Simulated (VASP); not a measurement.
# ScSi2 (P6/mmm) in VASP: a series of runs, part 2 of 3

VASP 6.6.1.

## (3) Single point, PBE (15.56 Å³/atom)

This run uses another cell than the first one, of 15.56 Å³/atom.

The input, INCAR:

```
SYSTEM = ScSi2
  ALGO = Normal
  EDIFF = 1E-6
  ENCUT = 500
  GGA = PE
  GGA_COMPAT = .False.
  ISIF = 2
  ISMEAR = -1
  LASPH = .True.
  LCHARG = .True.
  LELF = .True.
  LREAL = .False.
  LVHAR = .True.
  LWAVE = .False.
  NBANDS = 16
  NELM = 120
  PREC = Accurate
  SIGMA = 0.05
```

The input, KPOINTS:

```
k-points
0
Gamma
  8 8 7
  0 0 0
```

The input, POSCAR:

```
ScSi2
1.0
    3.7081634180      0.0000000000      0.0000000000
   -1.8540817090      3.2113637214      0.0000000000
    0.0000000000      0.0000000000      3.9209268928
Sc Si
1 2
Direct
    0.0000000000      0.0000000000      0.0000000000
    0.6666666667      0.3333333333      0.5000000000
    0.3333333333      0.6666666667      0.5000000000
```

Potentials or basis: VASP PAW PBE potentials, release 64 (Sc_sv, Si).

The run is started by

```
> cat potpaw_PBE.64/Sc_sv/POTCAR potpaw_PBE.64/Si/POTCAR > POTCAR
> mpirun -np 1 vasp_std > vasp.out
```

OUTCAR:

```text
SYSTEM = ScSi2
   EDIFF = 1E-6
   ENCUT = 500
   GGA = PE
   ISIF = 2
   ISMEAR = -1
   LASPH = .True.
   LREAL = .False.
   NELM = 120
   PREC = Accurate

 ion  position               nearest neighbor table
   1  0.000  0.000  0.000-   2 2.90   3 2.90   2 2.90   3 2.90   2 2.90   2 2.90   3 2.90   3 2.90
                             2 2.90   2 2.90   3 2.90   3 2.90
   2  0.667  0.333  0.500-   3 2.14   3 2.14   3 2.14   1 2.90   1 2.90   1 2.90   1 2.90   1 2.90
                             1 2.90
   3  0.333  0.667  0.500-   2 2.14   2 2.14   2 2.14   1 2.90   1 2.90   1 2.90   1 2.90   1 2.90
                             1 2.90

  LATTYP: Found a hexagonal cell.
 ALAT       =     3.7081634180
 C/A-ratio  =     1.0573770492

  Lattice vectors:

 A1 = (   3.7081634180,   0.0000000000,   0.0000000000)
 A2 = (  -1.8540817090,   3.2113637214,   0.0000000000)
 A3 = (   0.0000000000,   0.0000000000,   3.9209268928)

Analysis of symmetry for initial positions (statically):
=====================================================================
 Subroutine PRICEL returns:
 Original cell was already a primitive cell.

 Routine SETGRP: Setting up the symmetry group for a
 hexagonal supercell.

 Subroutine GETGRP returns: Found 24 space group operations
 (whereof 24 operations were pure point group operations)
 out of a pool of 24 trial point group operations.

The static configuration has the point symmetry D_6h.

Analysis of symmetry for dynamics (positions and initial velocities):
=====================================================================
 Subroutine PRICEL returns:
 Original cell was already a primitive cell.

 Routine SETGRP: Setting up the symmetry group for a
 hexagonal supercell.

 Subroutine GETGRP returns: Found 24 space group operations
 (whereof 24 operations were pure point group operations)
 out of a pool of 24 trial point group operations.

[... 120 lines left out ...]
   IMIX   =      4    mixing-type and parameters
     AMIX     =   0.40;   BMIX     =  1.00
     AMIX_MAG =   1.60;   BMIX_MAG =  1.00
  volume/ion in A,a.u.               =      15.56       105.03
  Fermi-wavevector in a.u.,A,eV,Ry     =   1.213148  2.292517 20.024065  1.471727
  Thomas-Fermi vector in A             =   2.348609
   LORBIT       =      0    0 simple, 1 ext, 2 COOP (PROOUT), +10 PAW based schemes
   GGA     = PE    functional components
   LHFCALC =     F    Hartree Fock is set to
   AEXX    =    0.0000 exact exchange contribution
   IVDW    =     0    specifies the selected vdW correction
   LEPSILON=     F    determine dielectric tensor
   LRPA    =     F    only Hartree local field effects (RPA)
 non-spin polarized calculation
  energy-cutoff  :      500.00
  volume of cell :       46.69
 maximum number of plane-waves:      1203
 NGX is ok and might be reduce to    28

 number of electron      18.9999999 magnetization

 Free energy of the ion-electron system (eV)
  ---------------------------------------------------
  ext. energy  EPLUGINS =         0.00000000
  ---------------------------------------------------
  free energy    TOTEN  =       -17.58697443 eV

  energy without entropy =      -17.57381853  energy(sigma->0) =      -17.58039648

 E-fermi :   8.8296     XC(G=0): -11.0670

 val. band max:        8.7468746746   @ k =   0.1250   0.0000   0.4286
 cond. band min:       8.8484685640   @ k =   0.3750   0.2500   0.0000
 fundamental gap:      0.1015938894
 Fermi energy:         8.8296057730

 k-point     1 :       0.0000    0.0000    0.0000
  band No.  band energies     occupation
      1     -40.8729      2.00000
      2     -19.5619      2.00000
      3     -19.5001      2.00000
      4     -19.5001      2.00000
      5      -4.8096      2.00000
      6       5.2984      2.00000
[... 433 lines left out ...]
      3     -19.5779      2.00000
      4     -19.5181      2.00000
      5      -2.6879      2.00000
      6       0.7363      2.00000
[... 8 lines left out ...]
     15      12.9185      0.00000
     16      14.2749      0.00000

 [... further k-points ...]

------------------------ aborting loop because EDIFF is reached ----------------------------------------

  FORCE on cell =-STRESS in cart. coord.  units (eV):
  Direction    XX          YY          ZZ          XY          YZ          ZX
  --------------------------------------------------------------------------------------
  -------------------------------------------------------------------------------------
  Total        8.1770882      8.1770882     -0.6728303      0.0000000      0.0000000      0.0000000
  in kB      280.5899787    280.5899787    -23.0876108      0.0000000      0.0000000      0.0000000
  external PRESSURE =     179.3641155 kB  Pullay stress =       0.0000000 kB

 VOLUME and BASIS-vectors are now :
 -----------------------------------------------------------------------------
  energy-cutoff  :      500.00
  volume of cell :       46.69
      direct lattice vectors                 reciprocal lattice vectors
     3.708163418  0.000000000  0.000000000     0.269675278  0.155697094  0.000000000
    -1.854081709  3.211363721  0.000000000     0.000000000  0.311394188  0.000000000
     0.000000000  0.000000000  3.920926893     0.000000000  0.000000000  0.255041736

 POSITION                                       TOTAL-FORCE (eV/Angst)
 -----------------------------------------------------------------------------------
      0.00000      0.00000      0.00000         0.000000      0.000000      0.000000
      1.85408      1.07045      1.96046         0.000000      0.000000      0.000000
     -0.00000      2.14091      1.96046        -0.000000      0.000000      0.000000
 -----------------------------------------------------------------------------------
    total drift:                               -0.000000      0.000000      0.000000

  FREE ENERGIE OF THE ION-ELECTRON SYSTEM (eV)
  ---------------------------------------------------
  free  energy   TOTEN  =       -17.5869744314 eV

  energy  without entropy=      -17.5738185314  energy(sigma->0) =      -17.58039648
```

OSZICAR:

```text
N       E                     dE             d eps       ncg     rms          rms(c)
DAV:   1     0.114166508846E+03    0.11417E+03   -0.79822E+03  1280   0.108E+03
DAV:   2    -0.143271241109E+02   -0.12849E+03   -0.12574E+03  1312   0.323E+02
DAV:   3    -0.197276537607E+02   -0.54005E+01   -0.52556E+01  2008   0.630E+01
DAV:   4    -0.198374923669E+02   -0.10984E+00   -0.10978E+00  1552   0.908E+00
DAV:   5    -0.198406133842E+02   -0.31210E-02   -0.31209E-02  1976   0.146E+00    0.106E+01
DAV:   6    -0.176151312814E+02    0.22255E+01   -0.85854E+00  2104   0.266E+01    0.447E+00
DAV:   7    -0.176019242232E+02    0.13207E-01   -0.22914E-01  1520   0.358E+00    0.277E+00
DAV:   8    -0.175874189809E+02    0.14505E-01   -0.24653E-02  1696   0.161E+00    0.390E-01
DAV:   9    -0.175870252333E+02    0.39375E-03   -0.47481E-03  2032   0.754E-01    0.198E-01
DAV:  10    -0.175872162434E+02   -0.19101E-03   -0.26136E-03  1968   0.436E-01    0.117E-01
DAV:  11    -0.175869853565E+02    0.23089E-03   -0.18974E-03  1936   0.397E-01    0.298E-02
DAV:  12    -0.175869746475E+02    0.10709E-04   -0.71985E-05  2000   0.897E-02    0.180E-02
DAV:  13    -0.175869744314E+02    0.21611E-06   -0.12783E-06  1112   0.965E-03
   1 F= -.17586974E+02 E0= -.17580396E+02  d E =-.131559E-01
```

Run time: 29 s. Hardware: 1 thread of Intel Xeon 8481C, shared host; peak memory 0.17 GiB.

Results:

```
Free energy            : -17.5870 eV
Pressure               : 17.9 GPa
Band gap on the k mesh : zero (an odd number of electrons rules out a gap without spin polarisation)
```

Stress tensor (GPa, compression positive):
```
28.06  0.00  0.00
 0.00 28.06  0.00
 0.00  0.00 -2.31
```

Caveat: the stress differs along the axes, from -2 to 28 GPa; an odd number of electrons without spin polarisation forces a metal; a magnetic or distorted state may lie lower.

## (4) Single point, PBE0

The input, POSCAR:

```
ScSi2
1.0
    3.6600000000      0.0000000000      0.0000000000
   -1.8300000000      3.1696529779      0.0000000000
    0.0000000000      0.0000000000      3.8700000000
Sc Si
1 2
Direct
    0.0000000000      0.0000000000      0.0000000000
    0.6666666667      0.3333333333      0.5000000000
    0.3333333333      0.6666666667      0.5000000000
```

The input, INCAR.step1:

```
SYSTEM = ScSi2
ALGO = Normal ; EDIFF = 1E-5
ENCUT = 400 ; GGA = PE
GGA_COMPAT = .FALSE. ; ISIF = 2
ISMEAR = -1 ; LASPH = .TRUE.
LCHARG = .FALSE. ; LREAL = .FALSE.
LWAVE = .TRUE. ; NBANDS = 16
NELM = 120 ; PREC = Accurate
SIGMA = 0.1
```

The input, INCAR.step2:

```
SYSTEM = ScSi2
AEXX = 0.25 ; ALGO = Normal
EDIFF = 1E-6 ; ENCUT = 400
GGA = PE ; GGA_COMPAT = .FALSE.
ISIF = 2 ; ISMEAR = -1
ISTART = 1 ; LASPH = .TRUE.
LCHARG = .FALSE. ; LHFCALC = .TRUE.
LREAL = .FALSE. ; LWAVE = .FALSE.
NBANDS = 16 ; NELM = 120
PREC = Accurate ; PRECFOCK = Normal
SIGMA = 0.1
```

The input, KPOINTS:

```
k-points
0
G
  4 4 4
  0 0 0
```

The run is started by

```
> cat potpaw_PBE.64/Sc_sv/POTCAR potpaw_PBE.64/Si/POTCAR > POTCAR
> cp INCAR.step1 INCAR
> mpirun -np 1 vasp_std > vasp.out
> cp INCAR.step2 INCAR
> mpirun -np 1 vasp_std > vasp.out
```

Run time: 6 min. Hardware: 1 thread of Intel Xeon (Emerald Rapids), shared host; peak memory 0.15 GiB.

It converged, with:

| Quantity | Value |
| --- | --- |
| Free energy | -22.2471 eV |
| Pressure | 23.9 GPa |
| Band gap on the k mesh | zero (an odd number of electrons rules out a gap without spin polarisation) |

Stress tensor (GPa, compression positive):
```
36.40  0.00  0.00
 0.00 36.40  0.00
 0.00  0.00 -1.13
```

Levels at points of the mesh, in eV from the Fermi level:
| k point | band 6 | band 7 | band 8 | band 9 | band 10 | band 11 | band 12 | band 13 | band 14 | band 15 |
| --- | --- | --- | --- | --- | --- | --- | --- | --- | --- | --- |
| (0.00, 0.00, 0.00) | -4.86 | -4.63 | -4.63 | -2.93 | 1.36 | 1.36 | 1.63 | 2.27 | 2.27 | 3.46 |
| (0.50, 0.00, 0.00) | -11.81 | -5.82 | -4.40 | -3.76 | 0.53 | 1.25 | 2.88 | 2.97 | 3.27 | 3.87 |
| (0.00, 0.00, 0.50) | -9.22 | -3.63 | -3.63 | -1.79 | -1.79 | 0.67 | 0.67 | 2.41 | 3.31 | 4.69 |
| (0.50, 0.00, 0.50) | -10.75 | -6.30 | -5.82 | -5.17 | -0.96 | 2.66 | 3.52 | 4.02 | 4.12 | 4.16 |

Caveat: the k points lie up to 0.50 Å⁻¹ apart, too coarse for converged energies and pressures of a metal; the PAW data sets were made with another functional, which shifts forces and pressure a little; an odd number of electrons without spin polarisation forces a metal; a magnetic or distorted state may lie lower.

[end of part 2 of 3]

The gap in the log of VASP goes by the Fermi energy; the results here count the filled bands.